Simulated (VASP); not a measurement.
# Sn2GeN2 (P-6m2) in VASP: single point with PBE

Aim: the single point of Sn2GeN2 with PBE.

All numbers are computed with VASP 6.6.1; they aren't measurements. Logs are shortened: lines on timing, memory, paths and dates and some standing lists are left out, and cuts for length are marked.

### Step 1. The cell of the first run

It takes space group P-6m2 (No. 187, hexagonal). Conventional cell: a = 3.631 Å, b = 3.631 Å, c = 8.003 Å, α = 90.00°, β = 90.00°, γ = 120.00°. Within 3.7 Å of Sn (site symmetry 3m) lie 6 N at 2.62 Å and 7 Sn at 3.13 to 3.63 Å and 3 Ge at 3.21 Å. Within 4.2 Å of Ge (site symmetry -6m2) lie 6 Sn at 3.21 Å and 6 Ge at 3.63 Å and 2 N at 4.00 Å. N (site symmetry -6m2) has 3 N at 2.10 Å and 6 Sn at 2.62 Å within 2.8 Å. Within 2.8 Å of N (site symmetry -6m2) lie 3 N at 2.10 Å and 6 Sn at 2.62 Å.

The cell was generated, and may not be a known phase.

### Step 2. Single point, PBE

Input file INCAR:

```
PREC = Accurate
ENCUT = 600
EDIFF = 1E-6
ISMEAR = 0
SIGMA = 0.15
LREAL = False
LASPH = True
NELM = 120
ALGO = Normal
ISIF = 2
LWAVE = False
LCHARG = False
GGA = PE
NBANDS = 34
GGA_COMPAT = False
```

Input file KPOINTS:

```
regular mesh
0
Gamma
  3 3 2
```

Input file POSCAR:

```
Sn2GeN2
1.0
    3.6305177054     -0.0000000026      0.0000000000
   -1.8152588505      3.1441205631      0.0000000000
    0.0000000000      0.0000000000      8.0029621777
Sn Ge N
2 1 2
Direct
    0.3333333333      0.6666666667      0.3045305445
    0.3333333333      0.6666666667      0.6954694555
    0.6666666667      0.3333333333      0.0000000000
    0.0000000000      0.0000000000      0.5000000000
    0.6666666667      0.3333333333      0.5000000000
```

Potentials or basis: VASP PAW PBE potentials, release 64 (Sn_d, Ge_d, N).

Command:

```bash
$ cat potpaw_PBE.64/Sn_d/POTCAR potpaw_PBE.64/Ge_d/POTCAR potpaw_PBE.64/N/POTCAR > POTCAR
$ mpirun -np 1 vasp_std > vasp.out
```

OUTCAR:

```text
PREC = Accurate
   ENCUT = 600
   EDIFF = 1E-6
   ISMEAR = 0
   LREAL = False
   LASPH = True
   NELM = 120
   ISIF = 2
   GGA = PE

 ion  position               nearest neighbor table
   1  0.333  0.667  0.305-   5 2.62   4 2.62   5 2.62   4 2.62   4 2.62   5 2.62   2 3.13   3 3.21
                             3 3.21   3 3.21
   2  0.333  0.667  0.695-   5 2.62   4 2.62   5 2.62   4 2.62   4 2.62   5 2.62   1 3.13   3 3.21
                             3 3.21   3 3.21
   3  0.667  0.333  0.000-   1 3.21   2 3.21   1 3.21   2 3.21   1 3.21   2 3.21
   4  0.000  0.000  0.500-   1 2.62   2 2.62   1 2.62   2 2.62   1 2.62   2 2.62
   5  0.667  0.333  0.500-   1 2.62   2 2.62   1 2.62   2 2.62   1 2.62   2 2.62

  LATTYP: Found a hexagonal cell.
 ALAT       =     3.6305177054
 C/A-ratio  =     2.2043583938

  Lattice vectors:

 A1 = (   3.6305177054,  -0.0000000026,   0.0000000000)
 A2 = (  -1.8152588505,   3.1441205631,   0.0000000000)
 A3 = (   0.0000000000,   0.0000000000,   8.0029621777)

Analysis of symmetry for initial positions (statically):
=====================================================================
 Subroutine PRICEL returns:
 Original cell was already a primitive cell.

 Routine SETGRP: Setting up the symmetry group for a
 hexagonal supercell.

 Subroutine GETGRP returns: Found 12 space group operations
 (whereof 12 operations were pure point group operations)
 out of a pool of 24 trial point group operations.

The static configuration has the point symmetry D_3h.

Analysis of symmetry for dynamics (positions and initial velocities):
=====================================================================
 Subroutine PRICEL returns:
 Original cell was already a primitive cell.

 Routine SETGRP: Setting up the symmetry group for a
 hexagonal supercell.

 Subroutine GETGRP returns: Found 12 space group operations
 (whereof 12 operations were pure point group operations)
 out of a pool of 24 trial point group operations.

The dynamic configuration has the point symmetry D_3h.

 Subroutine INISYM returns: Found 12 space group operations
 (whereof 12 operations are pure point group operations),
 and found     1 'primitive' translations

----------------------------------------------------------------------------------------

                                     Primitive cell

  volume of cell :      91.3521

  direct lattice vectors                    reciprocal lattice vectors
     3.630517705 -0.000000003  0.000000000     0.275442811  0.159026981  0.000000000
    -1.815258851  3.144120563  0.000000000     0.000000000  0.318053961  0.000000000
     0.000000000  0.000000000  8.002962178     0.000000000  0.000000000  0.124953733

  length of vectors
     3.630517705  3.630517705  8.002962178     0.318053961  0.318053961  0.124953733

  position of ions in fractional coordinates (direct lattice)
     0.333333333  0.666666667  0.304530544
     0.333333333  0.666666667  0.695469456
     0.666666667  0.333333333  0.000000000
     0.000000000  0.000000000  0.500000000
     0.666666667  0.333333333  0.500000000

  ion indices of the primitive-cell ions
   primitive index   ion index
                 1           1
                 2           2
                 3           3
                 4           4
                 5           5

----------------------------------------------------------------------------------------

 KPOINTS: regular mesh

Automatic generation of k-mesh.
 Grid dimensions read from file:
 generate k-points for:    3    3    2

 Generating k-lattice:

  Cartesian coordinates                     Fractional coordinates (reciprocal lattice)
     0.091814270  0.053008994  0.000000000     0.333333333 -0.000000000  0.000000000
     0.000000000  0.106017987  0.000000000     0.000000000  0.333333333  0.000000000
     0.000000000  0.000000000  0.062476867     0.000000000  0.000000000  0.500000000

  Length of vectors
     0.106017987  0.106017987  0.062476867

  Shift w.r.t. Gamma in fractional coordinates (k-lattice)
     0.000000000  0.000000000  0.000000000

 Subroutine IBZKPT returns following result:
 ===========================================

 Found      6 irreducible k-points:

 Following reciprocal coordinates:
            Coordinates               Weight
  0.000000  0.000000  0.000000      1.000000
  0.333333 -0.000000  0.000000      6.000000
  0.333333  0.333333  0.000000      2.000000
  0.000000  0.000000  0.500000      1.000000
  0.333333 -0.000000  0.500000      6.000000
  0.333333  0.333333  0.500000      2.000000
   k-points           NKPTS =      6   k-points in BZ     NKDIM =      6   number of bands    NBANDS=     34
   number of dos      NEDOS =    301   number of ions     NIONS =      5
   total plane-waves  NPLWV =  57600
   dimension x,y,z NGX =    30 NGY =   30 NGZ =   64
   dimension x,y,z NGXF=    60 NGYF=   60 NGZF=  128
   ions per type =               2   1   2
   NGX,Y,Z   is equivalent  to a cutoff of  13.74, 13.74, 13.29 a.u.
   NGXF,Y,Z  is equivalent  to a cutoff of  27.47, 27.47, 26.59 a.u.
 SYSTEM =  unknown system
   PREC   = accura    normal or accurate (medium, high low for compatibility)
   ISTART =      0    job   : 0-new  1-cont  2-samecut
   ICHARG =      2    charge: 1-file 2-atom 10-const
   ISPIN  =      1    spin polarized calculation?
   LNONCOLLINEAR =      F non collinear calculations
   LSORBIT =      F    spin-orbit coupling
   LASPH  =      T    aspherical Exc in radial PAW
   ENCUT  =  600.0 eV  44.10 Ry    6.64 a.u.   7.25  7.25 15.98*2*pi/ulx,y,z
   NELM   =    120;   NELMIN=  2; NELMDL= -5     # of ELM steps
   EDIFF  = 0.1E-05   stopping-criterion for ELM
   LREAL  =      F    real-space projection
   EDIFFG = 0.1E-04   stopping-criterion for IOM
   NSW    =      0    number of steps for IOM
   IBRION =     -1    ionic relax: 0-MD 1-quasi-New 2-CG
   NFREE  =      0    steps in history (QN), initial steepest desc. (CG)
   ISIF   =      2    stress and relaxation
   ISYM   =      2    0-nonsym 1-usesym 2-fastsym
   POTIM  = 0.5000    time-step for ionic-motion
   TEBEG  =    0.0;   TEEND  =   0.0 temperature during run
   PSTRESS=    0.0 pullay stress
   NELECT =      52.0000    total number of electrons
   NUPDOWN=      -1.0000    fix difference up-down
   EMIN   =  10.00;   EMAX   =-10.00  energy-range for DOS
   EFERMI =   0.00;   METHOD = LEGACY
   ISMEAR =     0;   SIGMA  =   0.15  broadening in eV -4-tet -1-fermi 0-gaus
   EFERMI_NEDOS =   21; number of points for ismear=-14 and -15
   IALGO  =     38    algorithm
   IMIX   =      4    mixing-type and parameters
     AMIX     =   0.40;   BMIX     =  1.00
     AMIX_MAG =   1.60;   BMIX_MAG =  1.00
  volume/ion in A,a.u.               =      18.27       123.29
  Fermi-wavevector in a.u.,A,eV,Ry     =   1.356760  2.563905 25.045582  1.840798
  Thomas-Fermi vector in A             =   2.483736
   LORBIT       =      0    0 simple, 1 ext, 2 COOP (PROOUT), +10 PAW based schemes
   GGA     = PE    functional components
   LHFCALC =     F    Hartree Fock is set to
   AEXX    =    0.0000 exact exchange contribution
   IVDW    =     0    specifies the selected vdW correction
   LEPSILON=     F    determine dielectric tensor
   LRPA    =     F    only Hartree local field effects (RPA)
 non-spin polarized calculation
 Gauss-broadening in eV      SIGMA  =   0.15
  energy-cutoff  :      600.00
  volume of cell :       91.35
 maximum number of plane-waves:      3084
 NGX is ok and might be reduce to    30

 number of electron      51.9999986 magnetization

 Free energy of the ion-electron system (eV)
  ---------------------------------------------------
  ext. energy  EPLUGINS =         0.00000000
  ---------------------------------------------------
  free energy    TOTEN  =       -21.96906175 eV

  energy without entropy =      -21.90998100  energy(sigma->0) =      -21.93952138

 E-fermi :   7.0100     XC(G=0): -10.6593

 val. band max:        7.0018321397   @ k =   0.3333  -0.0000   0.5000
 cond. band min:       7.0609948503   @ k =   0.3333  -0.0000   0.0000
 fundamental gap:      0.0591627106
 Fermi energy:         7.0100423527

 k-point     1 :       0.0000    0.0000    0.0000
  band No.  band energies     occupation
      1     -17.7022      2.00000
      2     -17.7022      2.00000
      3     -17.6515      2.00000
      4     -17.6515      2.00000
      5     -17.6394      2.00000
      6     -14.8673      2.00000
[... 26 lines left out ...]
     33      13.5628      0.00000
     34      13.6106      0.00000

 k-point     2 :       0.3333   -0.0000    0.0000
  band No.  band energies     occupation
      1     -17.7032      2.00000
      2     -17.6922      2.00000
      3     -17.6563      2.00000
      4     -17.6528      2.00000
      5     -17.6340      2.00000
      6     -14.8513      2.00000
[... 26 lines left out ...]
     33      11.4077      0.00000
     34      13.0417      0.00000

 k-point     3 :       0.3333    0.3333    0.0000
  band No.  band energies     occupation
      1     -17.6956      2.00000
      2     -17.6949      2.00000
      3     -17.6561      2.00000
      4     -17.6561      2.00000
      5     -17.6316      2.00000
      6     -14.8329      2.00000
[... 26 lines left out ...]
     33      10.4173      0.00000
     34      11.4854      0.00000

 k-point     4 :       0.0000    0.0000    0.5000
  band No.  band energies     occupation
      1     -17.7022      2.00000
      2     -17.7022      2.00000
      3     -17.6515      2.00000
      4     -17.6515      2.00000
      5     -17.6394      2.00000
      6     -14.8653      2.00000
[... 26 lines left out ...]
     33      13.5091      0.00000
     34      13.5538      0.00000

 k-point     5 :       0.3333   -0.0000    0.5000
  band No.  band energies     occupation
      1     -17.7032      2.00000
      2     -17.6922      2.00000
      3     -17.6564      2.00000
      4     -17.6528      2.00000
      5     -17.6340      2.00000
      6     -14.8502      2.00000
[... 26 lines left out ...]
     33      11.7743      0.00000
     34      11.9170      0.00000

 k-point     6 :       0.3333    0.3333    0.5000
  band No.  band energies     occupation
      1     -17.6956      2.00000
      2     -17.6949      2.00000
      3     -17.6561      2.00000
      4     -17.6561      2.00000
      5     -17.6316      2.00000
      6     -14.8322      2.00000
[... 26 lines left out ...]
     33      11.0524      0.00000
     34      12.1688      0.00000

------------------------ aborting loop because EDIFF is reached ----------------------------------------

  FORCE on cell =-STRESS in cart. coord.  units (eV):
  Direction    XX          YY          ZZ          XY          YZ          ZX
  --------------------------------------------------------------------------------------
  -------------------------------------------------------------------------------------
  Total       -0.3111230     -0.3111230      0.0818851      0.0000000      0.0000000      0.0000000
  in kB       -5.4566259     -5.4566259      1.4361404      0.0000000      0.0000000      0.0000000
  external PRESSURE =      -3.1590371 kB  Pullay stress =       0.0000000 kB

 VOLUME and BASIS-vectors are now :
 -----------------------------------------------------------------------------
  energy-cutoff  :      600.00
  volume of cell :       91.35
      direct lattice vectors                 reciprocal lattice vectors
     3.630517705 -0.000000003  0.000000000     0.275442811  0.159026981  0.000000000
    -1.815258851  3.144120563  0.000000000     0.000000000  0.318053961  0.000000000
     0.000000000  0.000000000  8.002962178     0.000000000  0.000000000  0.124953733

 POSITION                                       TOTAL-FORCE (eV/Angst)
 -----------------------------------------------------------------------------------
      0.00000      2.09608      2.43715         0.000000     -0.000000      0.058444
      0.00000      2.09608      5.56582         0.000000     -0.000000     -0.058444
      1.81526      1.04804      0.00000        -0.000000     -0.000000     -0.000000
      0.00000      0.00000      4.00148         0.000000      0.000000     -0.000000
      1.81526      1.04804      4.00148        -0.000000      0.000000     -0.000000
 -----------------------------------------------------------------------------------
    total drift:                               -0.000000      0.000000     -0.000000

  FREE ENERGIE OF THE ION-ELECTRON SYSTEM (eV)
  ---------------------------------------------------
  free  energy   TOTEN  =       -21.9690617545 eV

  energy  without entropy=      -21.9099809975  energy(sigma->0) =      -21.93952138
```

It took 46 s on 1 thread of Intel Xeon 8481C, shared host; peak memory 0.23 GiB.

What came out:

```yaml
Free_energy: -21.9691 eV
Pressure: -0.3 GPa
Largest_force: 0.058 eV/Å
Band_gap_on_the_k_mesh: zero (bands 26 and 27 overlap by 0.85 eV)
```

Forces in eV/Å, atoms in the order of the input:
```
Sn   0.000  0.000  0.058
Sn   0.000  0.000 -0.058
Ge   0.000  0.000  0.000
N    0.000  0.000  0.000
N    0.000  0.000  0.000
```

Stress tensor (GPa, compression positive):
```
-0.55  0.00  0.00
 0.00 -0.55  0.00
 0.00  0.00  0.14
```

Levels at points of the mesh, in eV from the Fermi level:
```tsv
k point	band 24	band 25	band 26	band 27	band 28	band 29
(0.00, 0.00, 0.00)	-0.79	-0.79	-0.15	1.82	2.87	3.32
(0.00, 0.00, 0.50)	-0.78	-0.78	-0.72	-0.15	3.17	3.17
```

Caveat: the k points lie up to 0.67 Å⁻¹ apart, too coarse for converged energies and pressures of a metal; spin-orbit coupling is left out, which moves the levels of the heavy elements.

The gap in the log of VASP goes by the Fermi energy; the results here count the filled bands.